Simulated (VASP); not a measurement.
# InP (I-4m2) in VASP: notebook

Aim: see how the results for InP move with the level of theory and the settings. Levels: HSE06, r2SCAN. Tasks: single point.

All numbers are computed with VASP 6.6.1; they aren't measurements. Logs are shortened: lines on timing, memory, paths and dates and some standing lists are left out, and cuts for length are marked.

**1. The cell of the first run**

Symmetry: I-4m2, No. 119, tetragonal system. The conventional cell has a = 4.177 Å, b = 4.177 Å, c = 6.144 Å, α = 90.00°, β = 90.00°, γ = 90.00°. Within 3.4 Å of In (site symmetry -4m2) lie 4 P at 2.59 Å. P (site symmetry -4m2) has 4 In at 2.59 Å within 3.4 Å.

**2. Single point, HSE06 (uniaxial z strain +4.0%)**

POSCAR

```
InP
1.0
    0.0000000000      2.9537876348      3.0719391402
    2.9537876348      0.0000000000      3.0719391402
    2.9537876348      2.9537876348      0.0000000000
In P
1 1
Direct
    0.0000000000      0.0000000000      0.0000000000
    0.2500000000      0.2500000000      0.2500000000
```

INCAR.step1

```
SYSTEM = InP
PREC = Accurate
ENCUT = 520
EDIFF = 1E-5
ISMEAR = 0
SIGMA = 0.01
LREAL = .False.
LASPH = .True.
NELM = 100
ALGO = Normal
ISIF = 2
LWAVE = .True.
LCHARG = .False.
NBANDS = 16
GGA = PE
KPAR = 4
```

INCAR.step2

```
SYSTEM = InP
PREC = Accurate
ENCUT = 520
EDIFF = 1E-6
ISMEAR = 0
SIGMA = 0.01
LREAL = .False.
LASPH = .True.
NELM = 100
ALGO = Normal
ISIF = 2
LWAVE = .False.
LCHARG = .False.
GGA = PE
LHFCALC = .True.
HFSCREEN = 0.2079
PRECFOCK = Normal
NBANDS = 16
ISTART = 1
KPAR = 4
```

KPOINTS

```
Automatic mesh
0
Gamma
  6 6 6
  0 0 0
```

Potentials or basis: VASP PAW PBE potentials, release 64 (In_d, P).

The run is started by

```
cat potpaw_PBE.64/In_d/POTCAR potpaw_PBE.64/P/POTCAR > POTCAR
cp INCAR.step1 INCAR
mpirun -np 4 vasp_std > vasp.out
cp INCAR.step2 INCAR
mpirun -np 4 vasp_std > vasp.out
```

OUTCAR:

```text
SYSTEM = InP
   PREC = Accurate
   ENCUT = 520
   EDIFF = 1E-6
   ISMEAR = 0
   LREAL = .False.
   LASPH = .True.
   NELM = 100
   ISIF = 2
   GGA = PE
   LHFCALC = .True.
   HFSCREEN = 0.2079
   PRECFOCK = Normal
   ISTART = 1

 ion  position               nearest neighbor table
   1  0.000  0.000  0.000-   2 2.59   2 2.59   2 2.59   2 2.59
   2  0.250  0.250  0.250-   1 2.59   1 2.59   1 2.59   1 2.59

  LATTYP: Found a body centered tetragonal cell.
 ALAT       =     4.1772865335
 C/A-ratio  =     1.4707821049

  Lattice vectors:

 A1 = (  -2.9537876348,   0.0000000000,   3.0719391402)
 A2 = (   2.9537876348,   0.0000000000,   3.0719391402)
 A3 = (   0.0000000000,   2.9537876348,  -3.0719391402)

Analysis of symmetry for initial positions (statically):
=====================================================================
 Subroutine PRICEL returns:
 Original cell was already a primitive cell.

 Routine SETGRP: Setting up the symmetry group for a
 body centered tetragonal supercell.

 Subroutine GETGRP returns: Found  8 space group operations
 (whereof  8 operations were pure point group operations)
 out of a pool of 16 trial point group operations.

The static configuration has the point symmetry D_2d.

Analysis of symmetry for dynamics (positions and initial velocities):
=====================================================================
 Subroutine PRICEL returns:
 Original cell was already a primitive cell.

 Routine SETGRP: Setting up the symmetry group for a
 body centered tetragonal supercell.

 Subroutine GETGRP returns: Found  8 space group operations
 (whereof  8 operations were pure point group operations)
 out of a pool of 16 trial point group operations.

The dynamic configuration has the point symmetry D_2d.

 Subroutine INISYM returns: Found  8 space group operations
 (whereof  8 operations are pure point group operations),
 and found     1 'primitive' translations

----------------------------------------------------------------------------------------

                                     Primitive cell

  volume of cell :      53.6045

  direct lattice vectors                    reciprocal lattice vectors
     0.000000000  2.953787635  3.071939140    -0.169274187  0.169274187  0.162763641
     2.953787635  0.000000000  3.071939140     0.169274187 -0.169274187  0.162763641
     2.953787635  2.953787635  0.000000000     0.169274187  0.169274187 -0.162763641

  length of vectors
     4.261651261  4.261651261  4.177286534     0.289481439  0.289481439  0.289481439

  position of ions in fractional coordinates (direct lattice)
     0.000000000  0.000000000  0.000000000
     0.250000000  0.250000000  0.250000000

  ion indices of the primitive-cell ions
   primitive index   ion index
                 1           1
                 2           2

----------------------------------------------------------------------------------------

 KPOINTS: Automatic mesh

Automatic generation of k-mesh.
 Grid dimensions read from file:
 generate k-points for:    6    6    6

 Generating k-lattice:

  Cartesian coordinates                     Fractional coordinates (reciprocal lattice)
    -0.028212364  0.028212364  0.027127274     0.166666667  0.000000000  0.000000000
     0.028212364 -0.028212364  0.027127274     0.000000000  0.166666667  0.000000000
     0.028212364  0.028212364 -0.027127274     0.000000000  0.000000000  0.166666667

  Length of vectors
     0.048246907  0.048246907  0.048246907

  Shift w.r.t. Gamma in fractional coordinates (k-lattice)
     0.000000000  0.000000000  0.000000000

 Subroutine IBZKPT returns following result:
 ===========================================

 Found     30 irreducible k-points:

 Following reciprocal coordinates:
            Coordinates               Weight
  0.000000  0.000000  0.000000      1.000000
  0.166667  0.000000  0.000000      8.000000
  0.333333  0.000000  0.000000      8.000000
  0.500000  0.000000  0.000000      4.000000
  0.166667  0.166667  0.000000      2.000000
  0.333333  0.166667  0.000000      8.000000
[... 16 lines left out ...]
  0.333333  0.000000  0.333333      4.000000
  0.500000  0.000000  0.333333     16.000000
 [... further k-points ...]
   k-points           NKPTS =     30   k-points in BZ     NKDIM =    216   number of bands    NBANDS=     16
   number of dos      NEDOS =    301   number of ions     NIONS =      2
   total plane-waves  NPLWV =  32768
   dimension x,y,z NGX =    32 NGY =   32 NGZ =   32
   dimension x,y,z NGXF=    64 NGYF=   64 NGZF=   64
   ions per type =               1   1
   NGX,Y,Z   is equivalent  to a cutoff of  12.48, 12.48, 12.74 a.u.
   NGXF,Y,Z  is equivalent  to a cutoff of  24.97, 24.97, 25.47 a.u.
 SYSTEM =  InP
   PREC   = accura    normal or accurate (medium, high low for compatibility)
   ISTART =      1    job   : 0-new  1-cont  2-samecut
   ICHARG =      0    charge: 1-file 2-atom 10-const
   ISPIN  =      1    spin polarized calculation?
   LNONCOLLINEAR =      F non collinear calculations
   LSORBIT =      F    spin-orbit coupling
   LASPH  =      T    aspherical Exc in radial PAW
   ENCUT  =  520.0 eV  38.22 Ry    6.18 a.u.   7.92  7.92  7.77*2*pi/ulx,y,z
   NELM   =    100;   NELMIN=  2; NELMDL=  0     # of ELM steps
   EDIFF  = 0.1E-05   stopping-criterion for ELM
   LREAL  =      F    real-space projection
   EDIFFG = 0.1E-04   stopping-criterion for IOM
   NSW    =      0    number of steps for IOM
   IBRION =     -1    ionic relax: 0-MD 1-quasi-New 2-CG
   NFREE  =      0    steps in history (QN), initial steepest desc. (CG)
   ISIF   =      2    stress and relaxation
   ISYM   =      3    0-nonsym 1-usesym 2-fastsym
   POTIM  = 0.5000    time-step for ionic-motion
   TEBEG  =    0.0;   TEEND  =   0.0 temperature during run
   PSTRESS=    0.0 pullay stress
   NELECT =      18.0000    total number of electrons
   NUPDOWN=      -1.0000    fix difference up-down
   EMIN   =  10.00;   EMAX   =-10.00  energy-range for DOS
   EFERMI =   0.00;   METHOD = LEGACY
   ISMEAR =     0;   SIGMA  =   0.01  broadening in eV -4-tet -1-fermi 0-gaus
   EFERMI_NEDOS =   21; number of points for ismear=-14 and -15
   IALGO  =     38    algorithm
   IMIX   =      1    mixing-type and parameters
     AMIX     =   0.40;   BMIX     =  1.00
     AMIX_MAG =   1.60;   BMIX_MAG =  1.00
  volume/ion in A,a.u.               =      26.80       180.87
  Fermi-wavevector in a.u.,A,eV,Ry     =   1.137886  2.150292 17.616602  1.294784
  Thomas-Fermi vector in A             =   2.274590
   LORBIT       =      0    0 simple, 1 ext, 2 COOP (PROOUT), +10 PAW based schemes
   GGA     = PE    functional components
   LHFCALC =     T    Hartree Fock is set to
   PRECFOCK=normal    Normal, Fast or Accurate (Low or Medium for compatibility)
   ENCUT4O =  -1.0   cutoff for four orbital integrals eV
   NKREDX  =     1    reduce k-point grid by
   NKREDY  =     1    reduce k-point grid by
   NKREDZ  =     1    reduce k-point grid by
   AEXX    =    0.2500 exact exchange contribution
   HFSCREEN=    0.2079 screening length (either q_TF or 0.3 A-1)
   HFSCREENC=   0.2079 screening length for correlation (either q_TF or 0.3 A-1)
   ENCUTFOCK=  -1.0 apply spherical cutoff to Coloumb kernel
   IVDW    =     0    specifies the selected vdW correction
   LEPSILON=     F    determine dielectric tensor
   LRPA    =     F    only Hartree local field effects (RPA)
 non-spin polarized calculation
 Gauss-broadening in eV      SIGMA  =   0.01
  energy-cutoff  :      520.00
  volume of cell :       53.60
 maximum number of plane-waves:      1462
  NGX = 24; NGY = 24; NGZ = 24

 number of electron      18.0000001 magnetization

 Free energy of the ion-electron system (eV)
  ---------------------------------------------------
  ext. energy  EPLUGINS =         0.00000000
  ---------------------------------------------------
  free energy    TOTEN  =        -9.95740987 eV

  energy without entropy =       -9.95740987  energy(sigma->0) =       -9.95740987

 E-fermi :   4.2636     XC(G=0):  -7.5148

 val. band max:        4.1786873938   @ k =   0.0000   0.0000   0.0000
 cond. band min:       5.2141023122   @ k =   0.0000   0.0000   0.0000
 fundamental gap:      1.0354149185
 Fermi energy:         4.2635873881

 k-point     1 :       0.0000    0.0000    0.0000
  band No.  band energies     occupation
      1     -11.6960      2.00000
      2     -11.6783      2.00000
      3     -11.6783      2.00000
      4     -11.5575      2.00000
      5     -11.5486      2.00000
      6      -8.1884      2.00000
[... 8 lines left out ...]
     15      14.1557      0.00000
     16      14.8009      0.00000

 k-point     2 :       0.1667    0.0000    0.0000
  band No.  band energies     occupation
      1     -11.7085      2.00000
      2     -11.6782      2.00000
      3     -11.6685      2.00000
      4     -11.5581      2.00000
      5     -11.5473      2.00000
      6      -7.8805      2.00000
[... 8 lines left out ...]
     15      13.8124      0.00000
     16      14.3903      0.00000

 k-point     3 :       0.3333    0.0000    0.0000
  band No.  band energies     occupation
      1     -11.7510      2.00000
      2     -11.6628      2.00000
      3     -11.6524      2.00000
      4     -11.5555      2.00000
      5     -11.5403      2.00000
      6      -7.0929      2.00000
[... 8 lines left out ...]
     15      14.1106      0.00000
     16      14.2310      0.00000

 k-point     4 :       0.5000    0.0000    0.0000
  band No.  band energies     occupation
      1     -11.7720      2.00000
      2     -11.6568      2.00000
      3     -11.6467      2.00000
      4     -11.5517      2.00000
      5     -11.5344      2.00000
      6      -6.5265      2.00000
[... 8 lines left out ...]
     15      15.6344      0.00000
     16      15.8605      0.00000
[... 324 lines left out ...]
 k-point    22 :      -0.3333    0.5000    0.1667
  band No.  band energies     occupation
      1     -11.8105      2.00000
      2     -11.6238      2.00000
      3     -11.6029      2.00000
      4     -11.5665      2.00000
      5     -11.5442      2.00000
      6      -5.8960      2.00000
[... 8 lines left out ...]
     15      16.3131      0.00000
     16      16.9805      0.00000

 k-point    23 :       0.3333    0.0000    0.3333
  band No.  band energies     occupation
      1     -11.7950      2.00000
      2     -11.6257      2.00000
      3     -11.6206      2.00000
      4     -11.5861      2.00000
      5     -11.5282      2.00000
      6      -6.6837      2.00000
[... 8 lines left out ...]
     15      15.3444      0.00000
     16      18.2197      0.00000

 k-point    24 :       0.5000    0.0000    0.3333
  band No.  band energies     occupation
      1     -11.8096      2.00000
      2     -11.6186      2.00000
      3     -11.6122      2.00000
      4     -11.5855      2.00000
      5     -11.5269      2.00000
      6      -6.0659      2.00000
[... 8 lines left out ...]
     15      15.9174      0.00000
     16      17.1293      0.00000

 [... further k-points ...]

------------------------ aborting loop because EDIFF is reached ----------------------------------------

  FORCE on cell =-STRESS in cart. coord.  units (eV):
  Direction    XX          YY          ZZ          XY          YZ          ZX
  --------------------------------------------------------------------------------------
  -------------------------------------------------------------------------------------
  Total       -0.7274834     -0.7274834     -1.4041157      0.0000000      0.0000000      0.0000000
  in kB      -21.7436552    -21.7436552    -41.9674278      0.0000000      0.0000000      0.0000000
  external PRESSURE =     -28.4849127 kB  Pullay stress =       0.0000000 kB

 VOLUME and BASIS-vectors are now :
 -----------------------------------------------------------------------------
  energy-cutoff  :      520.00
  volume of cell :       53.60
      direct lattice vectors                 reciprocal lattice vectors
     0.000000000  2.953787635  3.071939140    -0.169274187  0.169274187  0.162763641
     2.953787635  0.000000000  3.071939140     0.169274187 -0.169274187  0.162763641
     2.953787635  2.953787635  0.000000000     0.169274187  0.169274187 -0.162763641

 POSITION                                       TOTAL-FORCE (eV/Angst)
 -----------------------------------------------------------------------------------
      0.00000      0.00000      0.00000         0.000000      0.000000     -0.000000
      1.47689      1.47689      1.53597        -0.000000     -0.000000      0.000000
 -----------------------------------------------------------------------------------
    total drift:                               -0.000000     -0.000000      0.000001

  FREE ENERGIE OF THE ION-ELECTRON SYSTEM (eV)
  ---------------------------------------------------
  free  energy   TOTEN  =        -9.9574098721 eV

  energy  without entropy=       -9.9574098721  energy(sigma->0) =       -9.95740987
```

Run time: 22 min. Hardware: 4 MPI ranks of Oxide Virtual Turin-like, shared host; peak memory 0.28 GiB.

What came out:

- Free energy: -9.9574 eV
- Pressure: -2.8 GPa
- Band gap on the k mesh: 1.04 eV

Caveat: the cell differs from its parent crystal (uniaxial z strain +4.0%); the PAW data sets were made with another functional, which shifts forces and pressure a little; spin-orbit coupling is left out, which moves the levels of the heavy elements.

(Part 1 of 3 ends here.)
